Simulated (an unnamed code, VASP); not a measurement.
Two plane-wave programs on InSb

The input POSCAR:

```
InSb
1.0
    0.0000000000      3.3451032779      3.2078164450
    3.3451032779      0.0000000000      3.2078164450
    3.3451032779      3.3451032779      0.0000000000
In Sb
1 1
Direct
    0.0000000000      0.0000000000      0.0000000000
    0.2500000000      0.2500000000      0.2500000000
```

Contents of INCAR.step1:

```
SYSTEM = InSb
ALGO     = Normal         ! electronic algorithm
EDIFF    = 1E-4           ! SCF threshold, eV
ENCUT    = 520            ! plane-wave cutoff, eV
GGA      = PE             ! functional
GGA_COMPAT= .FALSE.      
ISMEAR   = -1             ! smearing method
LASPH    = .TRUE.         ! aspherical terms in the spheres
LCHARG   = .FALSE.        ! write CHGCAR
LREAL    = .FALSE.        ! projectors in reciprocal space
LSORBIT  = .TRUE.         ! spin-orbit coupling
LWAVE    = .TRUE.         ! write WAVECAR
MAGMOM   = 0 0 0 0 0 0    ! initial moments
NBANDS   = 30             ! bands
NELM     = 150            ! most SCF steps
PREC     = Accurate       ! precision mode
SIGMA    = 0.02           ! smearing width, eV
```

The input INCAR.step2:

```
SYSTEM = InSb
ALGO     = Normal         ! electronic algorithm
EDIFF    = 1E-6           ! SCF threshold, eV
ENCUT    = 520            ! plane-wave cutoff, eV
GGA_COMPAT= .FALSE.      
ISIF     = 2              ! what is computed and relaxed
ISMEAR   = -1             ! smearing method
ISTART   = 1            
LASPH    = .TRUE.         ! aspherical terms in the spheres
LCHARG   = .FALSE.        ! write CHGCAR
LMIXTAU  = .TRUE.       
LORBIT   = 11             ! projections on sites
LORBMOM  = .TRUE.       
LREAL    = .FALSE.        ! projectors in reciprocal space
LSORBIT  = .TRUE.         ! spin-orbit coupling
LWAVE    = .FALSE.        ! write WAVECAR
MAGMOM   = 0 0 0 0 0 0    ! initial moments
METAGGA  = R2SCAN         ! meta-GGA
NBANDS   = 30             ! bands
NELM     = 150            ! most SCF steps
PREC     = Accurate       ! precision mode
SIGMA    = 0.02           ! smearing width, eV
```

File KPOINTS:

```
k-points
0
G
  6 6 6
  0 0 0
```

Input for the unnamed code:

```yaml
crystal:
  lattice:
    - [0.0, 3.3451032779, 3.207816445]
    - [3.3451032779, 0.0, 3.207816445]
    - [3.3451032779, 3.3451032779, 0.0]
  atoms:
    - { symbol: In, position: [0.0, 0.0, 0.0] }
    - { symbol: Sb, position: [0.25, 0.25, 0.25] }
kpoints:
  mp_grid: { grid: [6, 6, 6] }
  band_path:
    path:
      - [0.0, 0.0, 0.0]
      - [-0.5, -0.5, 0.0]
      - [-0.375, -0.375, 0.25]
      - [-0.375, 0.0, 0.375]
      - [0.0, 0.0, 0.5]
      - [-0.5, -0.25, 0.25]
      - [-0.022624, 0.0, -0.022624]
    npoints: 1
hamiltonian:
  xc: r2scan
scf:
  occupations: { method: fermi_dirac, width: 0.02 }
  n_extra_bands: 8
magnetization:
  noncollinear: true
  spin_orbit: true
output:
  forces: true
  stress: true
  eigenvalues: true
  write_density: true
  write_potential: true
  elf: true
  volumetric_format: npy
```

Change from the starting cell: epitaxial_xy strain +2.0%.

Alike in both runs: task single point; functional r2SCAN; k mesh 6 × 6 × 6; occupations fermi-dirac, width 0.02 eV; non-collinear spin, spin-orbit coupling.

|  | VASP | unnamed code |
| --- | --- | --- |
| version | VASP 6.6.1 | unnamed code |
| potentials or method | VASP PAW PBE potentials, release 64 (In_d, Sb) | plane waves, PAW |
| plane-wave cutoff (eV) | 520 | 500 |
| valence electrons in the cell | 18 | 28 |

|  | VASP | unnamed code | unnamed code less VASP |
| --- | --- | --- | --- |
| pressure (GPa) | -0.7 | -0.7 | -0.02 |
| traceless stress, the component that is largest in VASP (GPa) | 0.75 | 0.75 | +0.002 |

VASP's potentials were made for PBE, not for r2SCAN. VASP's potentials hold 18 valence electrons a cell and the unnamed code's 28, so a difference there can come from the potentials and not from the codes.

How long it took:

|  | unnamed code | VASP |
| --- | --- | --- |
| wall time | 3.5 s | not given |
| run on | 2 threads | 1 core |
| processor | AMD EPYC 7R13 (Zen 3) | Intel Xeon Platinum 8124M (Skylake/Cascade Lake) |
| GPUs | 1 NVIDIA H100 GPU | none |
| launch command | not recorded | `mpirun -np 1 vasp_ncl > vasp.out` |

Each time is that of a single run on a host shared with other jobs, which can slow it. A time includes anything else that the run computed. The unnamed code was a development build. These times show the scale of the cost.
